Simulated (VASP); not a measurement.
# Ba2Ir (Fd-3m) in VASP: single point with PBE

Aim: the single point of Ba2Ir with PBE.

Program: VASP 6.6.1. These are calculated values, not measurements. Logs are shortened: lines on timing, memory, paths and dates and some standing lists are left out, and cuts for length are marked.

**1. The cell of the first run**

The structure is cubic, space group Fd-3m (No. 227). Conventional cell: a = 9.122 Å, b = 9.122 Å, c = 9.122 Å, α = 90.00°, β = 90.00°, γ = 90.00°. Ba (site symmetry -3m) has 6 Ba at 3.22 Å and 6 Ir at 3.78 Å within 4.2 Å. Within 5.0 Å of Ir (site symmetry -43m) lie 12 Ba at 3.78 Å and 4 Ir at 3.95 Å.

**2. Single point, PBE**

INCAR reads:

```
PREC = Accurate
ENCUT = 500
EDIFF = 1E-6
ISMEAR = 0
SIGMA = 0.1
LREAL = False
LASPH = True
NELM = 120
ALGO = Normal
ISIF = 2
LWAVE = False
LCHARG = True
GGA = PE
LELF = True
LVHAR = True
NBANDS = 38
GGA_COMPAT = False
```

KPOINTS reads:

```
Automatic mesh
0
Gamma
  4 4 4
```

POSCAR reads:

```
Ba2Ir
1.0
    0.0000000000      4.5607526407      4.5607526407
    4.5607526407      0.0000000000      4.5607526407
    4.5607526407      4.5607526407      0.0000000000
Ba Ir
4 2
Direct
    0.6250000000      0.6250000000      0.6250000000
    0.1250000000      0.6250000000      0.6250000000
    0.6250000000      0.6250000000      0.1250000000
    0.6250000000      0.1250000000      0.6250000000
    0.0000000000      0.0000000000      0.0000000000
    0.2500000000      0.2500000000      0.2500000000
```

Potentials or basis: VASP PAW PBE potentials, release 64 (Ba_sv, Ir).

On the command line:

```
$ cat potpaw_PBE.64/Ba_sv/POTCAR potpaw_PBE.64/Ir/POTCAR > POTCAR
$ mpirun -np 1 vasp_std > vasp.out
```

OUTCAR:

```text
PREC = Accurate
   ENCUT = 500
   EDIFF = 1E-6
   ISMEAR = 0
   LREAL = False
   LASPH = True
   NELM = 120
   ISIF = 2
   GGA = PE

 ion  position               nearest neighbor table
   1  0.625  0.625  0.625-   2 3.22   3 3.22   4 3.22   3 3.22   4 3.22   2 3.22   6 3.78   5 3.78
                             6 3.78   5 3.78   6 3.78   5 3.78
   2  0.125  0.625  0.625-   1 3.22   3 3.22   4 3.22   1 3.22   3 3.22   4 3.22   5 3.78   6 3.78
                             5 3.78   6 3.78   6 3.78   5 3.78
   3  0.625  0.625  0.125-   1 3.22   1 3.22   2 3.22   4 3.22   4 3.22   2 3.22   6 3.78   5 3.78
                             6 3.78   5 3.78   6 3.78   5 3.78
   4  0.625  0.125  0.625-   1 3.22   3 3.22   1 3.22   2 3.22   3 3.22   2 3.22   6 3.78   5 3.78
                             6 3.78   5 3.78   6 3.78   5 3.78
   5  0.000  0.000  0.000-   4 3.78   2 3.78   2 3.78   4 3.78   3 3.78   3 3.78   1 3.78   1 3.78
                             1 3.78   2 3.78   3 3.78   4 3.78
   6  0.250  0.250  0.250-   2 3.78   4 3.78   2 3.78   4 3.78   1 3.78   3 3.78   1 3.78   3 3.78
                             1 3.78   2 3.78   3 3.78   4 3.78

  LATTYP: Found a face centered cubic cell.
 ALAT       =     9.1215052814

  Lattice vectors:

 A1 = (   0.0000000000,   4.5607526407,   4.5607526407)
 A2 = (   4.5607526407,   0.0000000000,   4.5607526407)
 A3 = (   4.5607526407,   4.5607526407,   0.0000000000)

Analysis of symmetry for initial positions (statically):
=====================================================================
 Subroutine PRICEL returns:
 Original cell was already a primitive cell.

 Routine SETGRP: Setting up the symmetry group for a
 face centered cubic supercell.

 Subroutine GETGRP returns: Found 48 space group operations
 (whereof 24 operations were pure point group operations)
 out of a pool of 48 trial point group operations.

The static configuration has the point symmetry T_d .
 The point group associated with its full space group is O_h .

Analysis of symmetry for dynamics (positions and initial velocities):
=====================================================================
 Subroutine PRICEL returns:
 Original cell was already a primitive cell.

 Routine SETGRP: Setting up the symmetry group for a
 face centered cubic supercell.

 Subroutine GETGRP returns: Found 48 space group operations
 (whereof 24 operations were pure point group operations)
 out of a pool of 48 trial point group operations.

The dynamic configuration has the point symmetry T_d .
 The point group associated with its full space group is O_h .

 Subroutine INISYM returns: Found 48 space group operations
 (whereof 24 operations are pure point group operations),
 and found     1 'primitive' translations

----------------------------------------------------------------------------------------

                                     Primitive cell

  volume of cell :     189.7315

  direct lattice vectors                    reciprocal lattice vectors
     0.000000000  4.560752641  4.560752641    -0.109631028  0.109631028  0.109631028
     4.560752641  0.000000000  4.560752641     0.109631028 -0.109631028  0.109631028
     4.560752641  4.560752641  0.000000000     0.109631028  0.109631028 -0.109631028

  length of vectors
     6.449878239  6.449878239  6.449878239     0.189886510  0.189886510  0.189886510

  position of ions in fractional coordinates (direct lattice)
     0.625000000  0.625000000  0.625000000
     0.125000000  0.625000000  0.625000000
     0.625000000  0.625000000  0.125000000
     0.625000000  0.125000000  0.625000000
     0.000000000  0.000000000  0.000000000
     0.250000000  0.250000000  0.250000000

  ion indices of the primitive-cell ions
   primitive index   ion index
                 1           1
                 2           2
                 3           3
                 4           4
                 5           5
                 6           6

----------------------------------------------------------------------------------------

 KPOINTS: Automatic mesh

Automatic generation of k-mesh.
 Grid dimensions read from file:
 generate k-points for:    4    4    4

 Generating k-lattice:

  Cartesian coordinates                     Fractional coordinates (reciprocal lattice)
    -0.027407757  0.027407757  0.027407757     0.250000000  0.000000000  0.000000000
     0.027407757 -0.027407757  0.027407757     0.000000000  0.250000000  0.000000000
     0.027407757  0.027407757 -0.027407757     0.000000000  0.000000000  0.250000000

  Length of vectors
     0.047471628  0.047471628  0.047471628

  Shift w.r.t. Gamma in fractional coordinates (k-lattice)
     0.000000000  0.000000000  0.000000000

 Subroutine IBZKPT returns following result:
 ===========================================

 Found      8 irreducible k-points:

 Following reciprocal coordinates:
            Coordinates               Weight
  0.000000  0.000000  0.000000      1.000000
  0.250000  0.000000  0.000000      8.000000
  0.500000  0.000000  0.000000      4.000000
  0.250000  0.250000  0.000000      6.000000
  0.500000  0.250000  0.000000     24.000000
 -0.250000  0.250000  0.000000     12.000000
  0.500000  0.500000  0.000000      3.000000
 -0.250000  0.500000  0.250000      6.000000
   k-points           NKPTS =      8   k-points in BZ     NKDIM =      8   number of bands    NBANDS=     38
   number of dos      NEDOS =    301   number of ions     NIONS =      6
   total plane-waves  NPLWV = 110592
   dimension x,y,z NGX =    48 NGY =   48 NGZ =   48
   dimension x,y,z NGXF=    96 NGYF=   96 NGZF=   96
   ions per type =               4   2
   NGX,Y,Z   is equivalent  to a cutoff of  12.37, 12.37, 12.37 a.u.
   NGXF,Y,Z  is equivalent  to a cutoff of  24.74, 24.74, 24.74 a.u.
 SYSTEM =  unknown system
   PREC   = accura    normal or accurate (medium, high low for compatibility)
   ISTART =      0    job   : 0-new  1-cont  2-samecut
   ICHARG =      2    charge: 1-file 2-atom 10-const
   ISPIN  =      1    spin polarized calculation?
   LNONCOLLINEAR =      F non collinear calculations
   LSORBIT =      F    spin-orbit coupling
   LASPH  =      T    aspherical Exc in radial PAW
   ENCUT  =  500.0 eV  36.75 Ry    6.06 a.u.  11.76 11.76 11.76*2*pi/ulx,y,z
   NELM   =    120;   NELMIN=  2; NELMDL= -5     # of ELM steps
   EDIFF  = 0.1E-05   stopping-criterion for ELM
   LREAL  =      F    real-space projection
   EDIFFG = 0.1E-04   stopping-criterion for IOM
   NSW    =      0    number of steps for IOM
   IBRION =     -1    ionic relax: 0-MD 1-quasi-New 2-CG
   NFREE  =      0    steps in history (QN), initial steepest desc. (CG)
   ISIF   =      2    stress and relaxation
   ISYM   =      2    0-nonsym 1-usesym 2-fastsym
   POTIM  = 0.5000    time-step for ionic-motion
   TEBEG  =    0.0;   TEEND  =   0.0 temperature during run
   PSTRESS=    0.0 pullay stress
   NELECT =      58.0000    total number of electrons
   NUPDOWN=      -1.0000    fix difference up-down
   EMIN   =  10.00;   EMAX   =-10.00  energy-range for DOS
   EFERMI =   0.00;   METHOD = LEGACY
   ISMEAR =     0;   SIGMA  =   0.10  broadening in eV -4-tet -1-fermi 0-gaus
   EFERMI_NEDOS =   21; number of points for ismear=-14 and -15
   IALGO  =     38    algorithm
   IMIX   =      4    mixing-type and parameters
     AMIX     =   0.40;   BMIX     =  1.00
     AMIX_MAG =   1.60;   BMIX_MAG =  1.00
  volume/ion in A,a.u.               =      31.62       213.40
  Fermi-wavevector in a.u.,A,eV,Ry     =   1.102819  2.084026 16.547544  1.216210
  Thomas-Fermi vector in A             =   2.239268
   LORBIT       =      0    0 simple, 1 ext, 2 COOP (PROOUT), +10 PAW based schemes
   GGA     = PE    functional components
   LHFCALC =     F    Hartree Fock is set to
   AEXX    =    0.0000 exact exchange contribution
   IVDW    =     0    specifies the selected vdW correction
   LEPSILON=     F    determine dielectric tensor
   LRPA    =     F    only Hartree local field effects (RPA)
 non-spin polarized calculation
 Gauss-broadening in eV      SIGMA  =   0.10
  energy-cutoff  :      500.00
  volume of cell :      189.73
 maximum number of plane-waves:      4909
   NGX = 23   NGY = 23   NGZ = 23

 number of electron      57.9999998 magnetization

 Free energy of the ion-electron system (eV)
  ---------------------------------------------------
  ext. energy  EPLUGINS =         0.00000000
  ---------------------------------------------------
  free energy    TOTEN  =       -17.90144950 eV

  energy without entropy =      -17.88523094  energy(sigma->0) =      -17.89334022

 E-fermi :   3.5830     XC(G=0):  -9.7788

 val. band max:        3.4552115276   @ k =   0.5000   0.0000   0.0000
 cond. band min:       3.5899674606   @ k =   0.2500   0.0000   0.0000
 fundamental gap:      0.1347559329
 Fermi energy:         3.5830465961

 k-point     1 :       0.0000    0.0000    0.0000
  band No.  band energies     occupation
      1     -25.4917      2.00000
      2     -24.5430      2.00000
      3     -24.5430      2.00000
      4     -24.5430      2.00000
      5     -13.3031      2.00000
      6     -11.3076      2.00000
[... 30 lines left out ...]
     37       4.6400      0.00000
     38       8.4155      0.00000

 k-point     2 :       0.2500    0.0000    0.0000
  band No.  band energies     occupation
      1     -25.4041      2.00000
      2     -24.6586      2.00000
      3     -24.5444      2.00000
      4     -24.5444      2.00000
      5     -12.9787      2.00000
      6     -11.2066      2.00000
[... 30 lines left out ...]
     37       5.6745      0.00000
     38       6.6803      0.00000

 k-point     3 :       0.5000    0.0000    0.0000
  band No.  band energies     occupation
      1     -25.2780      2.00000
      2     -24.8123      2.00000
      3     -24.5457      2.00000
      4     -24.5457      2.00000
      5     -12.5976      2.00000
      6     -11.0168      2.00000
[... 30 lines left out ...]
     37       6.9070      0.00000
     38       6.9375      0.00000

 k-point     4 :       0.2500    0.2500    0.0000
  band No.  band energies     occupation
      1     -25.3688      2.00000
      2     -24.7013      2.00000
      3     -24.5457      2.00000
      4     -24.5457      2.00000
      5     -12.8365      2.00000
      6     -11.3667      2.00000
[... 30 lines left out ...]
     37       6.2834      0.00000
     38       6.5554      0.00000

 k-point     5 :       0.5000    0.2500    0.0000
  band No.  band energies     occupation
      1     -25.2139      2.00000
      2     -24.8828      2.00000
      3     -24.5480      2.00000
      4     -24.5471      2.00000
      5     -12.3234      2.00000
      6     -11.3444      2.00000
[... 30 lines left out ...]
     37       5.9602      0.00000
     38       6.4391      0.00000

 k-point     6 :      -0.2500    0.2500    0.0000
  band No.  band energies     occupation
      1     -25.2788      2.00000
      2     -24.8096      2.00000
      3     -24.5477      2.00000
      4     -24.5457      2.00000
      5     -12.5374      2.00000
      6     -11.2177      2.00000
[... 30 lines left out ...]
     37       6.1217      0.00000
     38       6.2608      0.00000

 k-point     7 :       0.5000    0.5000    0.0000
  band No.  band energies     occupation
      1     -25.0524      2.00000
      2     -25.0524      2.00000
      3     -24.5485      2.00000
      4     -24.5485      2.00000
      5     -11.8253      2.00000
      6     -11.8253      2.00000
[... 30 lines left out ...]
     37       6.8747      0.00000
     38       6.8753      0.00000

 k-point     8 :      -0.2500    0.5000    0.2500
  band No.  band energies     occupation
      1     -25.0524      2.00000
      2     -25.0524      2.00000
      3     -24.5485      2.00000
      4     -24.5485      2.00000
      5     -11.7718      2.00000
      6     -11.7718      2.00000
[... 30 lines left out ...]
     37       6.1443      0.00000
     38       6.1443      0.00000

------------------------ aborting loop because EDIFF is reached ----------------------------------------

  FORCE on cell =-STRESS in cart. coord.  units (eV):
  Direction    XX          YY          ZZ          XY          YZ          ZX
  --------------------------------------------------------------------------------------
  -------------------------------------------------------------------------------------
  Total        2.0282183      2.0282183      2.0282183      0.0000000      0.0000000     -0.0000000
  in kB       17.1271744     17.1271744     17.1271744      0.0000000      0.0000000     -0.0000000
  external PRESSURE =      17.1271744 kB  Pullay stress =       0.0000000 kB

 VOLUME and BASIS-vectors are now :
 -----------------------------------------------------------------------------
  energy-cutoff  :      500.00
  volume of cell :      189.73
      direct lattice vectors                 reciprocal lattice vectors
     0.000000000  4.560752641  4.560752641    -0.109631028  0.109631028  0.109631028
     4.560752641  0.000000000  4.560752641     0.109631028 -0.109631028  0.109631028
     4.560752641  4.560752641  0.000000000     0.109631028  0.109631028 -0.109631028

 POSITION                                       TOTAL-FORCE (eV/Angst)
 -----------------------------------------------------------------------------------
      5.70094      5.70094      5.70094        -0.000000     -0.000000      0.000000
      5.70094      3.42056      3.42056        -0.000000     -0.000000     -0.000000
      3.42056      3.42056      5.70094        -0.000000     -0.000000     -0.000000
      3.42056      5.70094      3.42056        -0.000000     -0.000000      0.000000
      0.00000      0.00000      0.00000         0.000000      0.000000      0.000000
      2.28038      2.28038      2.28038        -0.000000     -0.000000     -0.000000
 -----------------------------------------------------------------------------------
    total drift:                                0.000000     -0.000000     -0.000000

  FREE ENERGIE OF THE ION-ELECTRON SYSTEM (eV)
  ---------------------------------------------------
  free  energy   TOTEN  =       -17.9014494991 eV

  energy  without entropy=      -17.8852309440  energy(sigma->0) =      -17.89334022
```

It took 92 s on 1 thread of Intel Xeon 8481C, shared host; peak memory 0.33 GiB.

What came out:

* Free energy: -17.9014 eV
* Pressure: 1.7 GPa
* Band gap on the k mesh: zero (bands 29 and 30 overlap by 1.02 eV)

Caveat: spin-orbit coupling is left out, which moves the levels of the heavy elements.

The gap in the log of VASP goes by the Fermi energy; the results here count the filled bands.